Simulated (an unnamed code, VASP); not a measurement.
## TiO2 in VASP and in the unnamed code

```
Ti O
1.0
     1.48620   -2.57418    0.00000
     1.48620   -0.85806   -4.86926
     9.41261    4.57632   -0.81154
Ti O
4 8
Cartesian
  8.4718 4.8912 0.0000
  2.5270 -0.2572 0.0000
  4.0132 2.3170 0.0000
  6.9856 2.3170 0.0000
  2.5270 -1.9733 -0.9678
  4.0132 0.6009 -0.9678
  6.9856 0.6009 -0.9678
  8.4718 3.1751 -0.9678
  2.5270 -1.9733 -3.9015
  4.0132 0.6009 -3.9015
  6.9856 0.6009 -3.9015
  8.4718 3.1751 -3.9015
```

Alike in both runs: task single point; functional PBE; dispersion D3(BJ); k mesh 9 × 6 × 3; occupations gaussian, width 0.05 eV; no spin polarisation.

|  | VASP | unnamed code |
| --- | --- | --- |
| version | VASP 6.6.1 | unnamed code |
| potentials or method | VASP PAW PBE potentials, release 64 (Ti_sv, O) | scalar-relativistic, plane waves, PAW |
| plane-wave cutoff (eV) | 600 | 520 |
| valence electrons in the cell | 96 | 96 |

```tsv
	VASP	unnamed code	unnamed code less VASP
gap on the k mesh at the Fermi level (eV)	2.27	2.25	-0.028
least direct gap on the mesh (eV)	2.49	2.48	-0.015
rms of the force components (eV/Å)	13.634	11.198	-2.4360
```

Atom by atom the forces differ by 2.447 eV/Å (rms over components).

Cost of the runs:

- unnamed code: 117 s of wall time on 2 threads of an Arm Neoverse N1, started by `dft run input.yaml --threads 2 --pin off --max-ram 4096MiB --backend cpu --events-out ev --progress --plain --runs-dir out`.

Each time is that of a single run on a shared host, so it is rough. A run may also have computed things that aren't shown. The unnamed code was a development build. These times show the scale of the cost.
